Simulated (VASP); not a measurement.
**Ba8Ti9O24 (a cell with a defect): single point with PBEsol**

The system is Ba8Ti9O24 (a cell with a defect).

```xyz
41
Lattice="5.6558 3.2654 4.6355 -5.6558 3.2654 4.6355 0.0000 -6.5307 4.6355" Properties=species:S:1:pos:R:3 pbc="T T T"
Ba   -0.0062   -0.0003   -0.0110
Ba   -0.0130   -3.2729    2.2977
Ba   -2.8426    1.6256    2.2972
Ba   -3.1902   -1.8407    4.3209
Ba    2.8509    1.6493    2.3271
Ba    2.8598   -1.6136    4.6556
Ba    0.0323    3.2849    4.6560
Ba    0.3827    0.2227    7.2654
Ti    0.0565    0.0342    3.3999
Ti    0.0549   -3.3402    5.7930
Ti   -2.8659    1.7228    5.7940
Ti   -2.8631   -1.6514    8.1895
Ti    2.8769    1.6626    5.7271
Ti    2.8772   -1.6998    8.1120
Ti   -0.0331    3.3452    8.1135
Ti   -0.0293   -0.0149   10.5006
Ti   -1.4060   -0.8080    5.7925
O     0.0082    1.6385    2.3158
O    -1.3911   -0.8021    2.3055
O     1.4212   -0.8072    2.3147
O    -0.0479   -1.5950    4.6787
O    -1.3892   -4.0890    4.6375
O     1.4223   -4.0766    4.6356
O    -2.8214    3.2730    4.6359
O    -4.2386    0.8444    4.6369
O    -1.4081    0.7598    4.6788
O    -2.7675   -0.0261    6.9046
O    -4.2390   -2.4460    6.9748
O    -1.4081   -2.3788    6.9055
O     2.8621    3.2573    4.6131
O     1.4240    0.8241    4.6114
O     4.2503    0.8517    4.6127
O     2.8922   -0.0258    6.9041
O     1.4235   -2.4642    6.9483
O     4.2493   -2.4715    6.9707
O    -0.0172    4.9179    6.9707
O    -1.4244    2.4670    6.9472
O     1.4231    2.5191    6.9044
O    -0.0489    1.6728    9.3164
O    -1.4224   -0.8193    9.2792
O     1.4230   -0.8767    9.3164
```

```
Program                : VASP 6.6.1
Task                   : single point
Functional             : PBEsol
Potentials or basis    : VASP PAW PBE potentials, release 64 (Ba_sv, Ti_sv, O)
Cutoff                 : 520 eV
k mesh                 : 2 × 2 × 2
Occupations            : gaussian, width 0.02 eV
Spin                   : no spin polarisation
Dipole correction      : no
Further INCAR settings : LREAL = Auto; ALGO = Normal; EDIFF = 1e-06; NBANDS = 192
```

```yaml
Pressure: 4.5 GPa
Largest_force: 0.408 eV/Å
Band_gap_on_the_k_mesh: zero (bands 166 and 167 overlap by 0.64 eV)
```

Forces on the atoms (eV/Å):
```
Ba   0.024  0.002  0.008
Ba   0.026  0.022  0.018
Ba   0.031  0.028  0.025
Ba   0.239  0.134  0.217
Ba  -0.020 -0.025 -0.002
Ba  -0.037 -0.006 -0.032
Ba  -0.039 -0.019 -0.032
Ba  -0.298 -0.174 -0.217
Ti  -0.029 -0.009  0.000
Ti  -0.025  0.018  0.003
Ti  -0.003 -0.025 -0.001
Ti   0.007 -0.002 -0.015
Ti   0.004 -0.012 -0.019
Ti  -0.005  0.011 -0.005
Ti  -0.008 -0.005 -0.010
Ti   0.007 -0.008 -0.028
Ti   0.032  0.006  0.032
O   -0.007  0.001  0.001
O    0.011  0.010  0.022
O   -0.003 -0.014  0.011
O   -0.010  0.006  0.012
O    0.002  0.022  0.016
O   -0.004  0.007  0.000
O    0.010  0.002 -0.007
O    0.026 -0.008  0.017
O    0.009 -0.010  0.004
O    0.017  0.003 -0.004
O    0.021  0.013 -0.018
O    0.017  0.009 -0.017
O   -0.015 -0.002  0.012
O   -0.011 -0.007  0.012
O   -0.008 -0.006  0.015
O    0.108 -0.063 -0.083
O   -0.014  0.018 -0.012
O    0.002  0.009  0.009
O    0.009  0.000  0.009
O    0.011 -0.016 -0.007
O   -0.003  0.132 -0.084
O   -0.081  0.057  0.092
O    0.001  0.001 -0.028
O    0.005 -0.097  0.089
```

Stress tensor (GPa, compression positive):
```
5.42 1.18 1.72
1.18 4.08 1.00
1.72 1.00 3.96
```

Levels at points of the mesh, in eV from the Fermi level:
```
           k point  band 161  band 162  band 163  band 164  band 165  band 166  band 167  band 168  band 169  band 170
(0.00, 0.00, 0.00)     -2.55     -2.50     -2.49     -2.43     -0.59     -0.54     -0.44     -0.43     -0.24     -0.14
(0.50, 0.00, 0.00)     -2.85     -2.83     -2.79     -2.72     -0.51     -0.29      0.21      0.22      0.66      0.68
(0.00, 0.50, 0.00)     -2.83     -2.80     -2.52     -2.46     -0.62     -0.37     -0.23      0.19      0.22      0.31
(0.00, 0.00, 0.50)     -2.83     -2.80     -2.52     -2.46     -0.62     -0.37     -0.23      0.19      0.22      0.31
(0.50, 0.50, 0.00)     -2.93     -2.85     -2.82     -2.82      0.16      0.18      0.20      0.32      0.58      0.59
(0.50, 0.00, 0.50)     -2.93     -2.85     -2.82     -2.82      0.16      0.18      0.20      0.32      0.58      0.59
(0.00, 0.50, 0.50)     -2.90     -2.88     -2.88     -2.84     -0.71      0.07      0.07      0.46      0.49      0.51
(0.50, 0.50, 0.50)     -2.96     -2.95     -2.93     -2.92      0.19      0.20      0.29      0.51      0.82      0.82
```

It took 18 min on 4 MPI ranks on Oxide Virtual Turin-like Processor (shared host), peak memory 0.49 GiB a rank.

Caveat: the k points lie up to 0.39 Å⁻¹ apart, too coarse for converged energies and pressures of a metal; the PAW data sets were made with another functional, which shifts forces and pressure a little; spin-orbit coupling is left out, which moves the levels of the heavy elements; semilocal functionals often make such compounds metallic where correlation or magnetic order opens a gap, which also shifts bond lengths.
